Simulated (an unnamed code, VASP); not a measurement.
**Two plane-wave programs on InSb**

```
CELL_PARAMETERS angstrom
-0.08745 3.19206 3.19206
3.19206 -0.08745 3.19206
3.19206 3.19206 -0.08745
ATOMIC_POSITIONS crystal
In 0.99743 0.99743 0.99743
Sb 0.25257 0.25257 0.25257
```

Change from the starting cell: shear_111 strain -4.0%.

Alike in both runs: task single point; functional HSE06; k mesh 4 × 4 × 4; occupations fermi-dirac, width 0.02 eV; no spin polarisation.

|  | VASP | unnamed code |
| --- | --- | --- |
| version | VASP 6.6.1 | unnamed code |
| potentials or method | VASP PAW PBE potentials, release 64 (In_d, Sb) | plane waves, PAW |
| plane-wave cutoff (eV) | 520 | 420 |
| valence electrons in the cell | 18 | 28 |

|  | VASP | unnamed code | unnamed code less VASP |
| --- | --- | --- | --- |
| pressure (GPa) | 1.4 | 1.9 | +0.49 |
| traceless stress, the component that is largest in VASP (GPa) | 0.75 | 0.74 | -0.012 |
| rms of the force components (eV/Å) | 0.018 | 0.013 | -0.0051 |

Atom by atom the forces differ by 0.005 eV/Å (rms over components). The functional is the same, so the differences come from potentials, cutoffs and numerics. VASP's potentials hold 18 valence electrons a cell and the unnamed code's 28, so a difference there can come from the potentials and not from the codes. The unnamed code's warnings: stress exchange threshold loose, stress scf threshold loose.

Neither program's run includes spin-orbit coupling.

Run times:

|  | VASP | unnamed code |
| --- | --- | --- |
| wall time | not given | 22 s |
| run on | 1 core | 4 threads |
| processor | AMD EPYC 7R43 (Zen 3) | Intel Xeon Platinum 8488C (Sapphire Rapids) |
| launch command | `mpirun -np 1 vasp_std > vasp.out` | `dft run input.yaml --threads 4 --pin off --max-ram 4608MiB --backend cpu --events-out ev --progress --plain --runs-dir out` |

Each run was timed once on a shared host, so it is rough. A time includes anything else that the run computed. The unnamed code was a development build. These times show the scale of the cost.
